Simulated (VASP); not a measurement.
A run of VASP 6.6.1 is set up as follows.

The input INCAR:

```
SYSTEM = ZnCd2S3
PREC     = Accurate       ! precision mode
ENCUT    = 520            ! plane-wave cutoff, eV
EDIFF    = 1E-6           ! SCF threshold, eV
ISMEAR   = 0              ! smearing method
SIGMA    = 0.1            ! smearing width, eV
LREAL    = .FALSE.        ! projectors in reciprocal space
LASPH    = .TRUE.         ! aspherical terms in the spheres
NELM     = 80             ! most SCF steps
ALGO     = Normal         ! electronic algorithm
ISIF     = 2              ! what is computed and relaxed
LWAVE    = .FALSE.        ! write WAVECAR
LCHARG   = .FALSE.        ! write CHGCAR
GGA      = PE             ! functional
NBANDS   = 66             ! bands
```

Contents of KPOINTS:

```
Automatic mesh
0
G
  6 6 1
  0 0 0
```

Contents of POSCAR:

```
ZnCd2S3
1.0
    4.0686398760     -0.0012588024     -0.0004972831
   -2.0354152680      3.5230344111      0.0005435854
   -0.0025140876      0.0017051187     20.1291733175
Zn Cd S
2 4 6
Direct
   -0.0002916640      0.0006805841      0.9999827854
    0.0009945822     -0.0006125623      0.4999484384
    0.3328192140      0.6679203882      0.1639536552
    0.6665847659      0.3321576276      0.6639310297
    0.6658388386      0.3331424324      0.3382678646
    0.3342092289      0.6666137833      0.8382912057
   -0.0004238068      0.0011034458      0.1168073244
   -0.0000445945     -0.0008769773      0.6167898105
    0.3326678725      0.6664718503      0.2905336509
    0.6673092816      0.3333939244      0.7905065600
    0.6673862419      0.3326648499      0.4654873970
    0.3329500395      0.6673406539      0.9655002781
```

Potentials or basis: VASP PAW PBE potentials, release 64 (Zn, Cd, S).

Run with:

```sh
$ cat potpaw_PBE.64/Zn/POTCAR potpaw_PBE.64/Cd/POTCAR potpaw_PBE.64/S/POTCAR > POTCAR
$ mpirun -np 1 vasp_std > vasp.out
```

Estimate the pressure.

0.2 GPa.

Predict the largest force.

0.011 eV/Å.

Estimate the band gap on the k mesh.

1.18 eV.

Forces in eV/Å, atoms in the order of the input:
```
Zn   0.000 -0.001 -0.003
Zn  -0.004  0.000  0.000
Cd   0.001 -0.002 -0.011
Cd   0.002  0.003 -0.011
Cd   0.002  0.000  0.011
Cd  -0.002  0.000  0.006
S    0.002 -0.001 -0.007
S   -0.001 -0.001 -0.009
S    0.000  0.000  0.003
S    0.000  0.000  0.008
S    0.000  0.001  0.005
S    0.002  0.000  0.007
```

The PBE single point behind this (12 atoms in its input) needed 12 min on one MPI rank of Intel Xeon Platinum 8259CL (Skylake/Cascade Lake). The host was shared with other jobs.
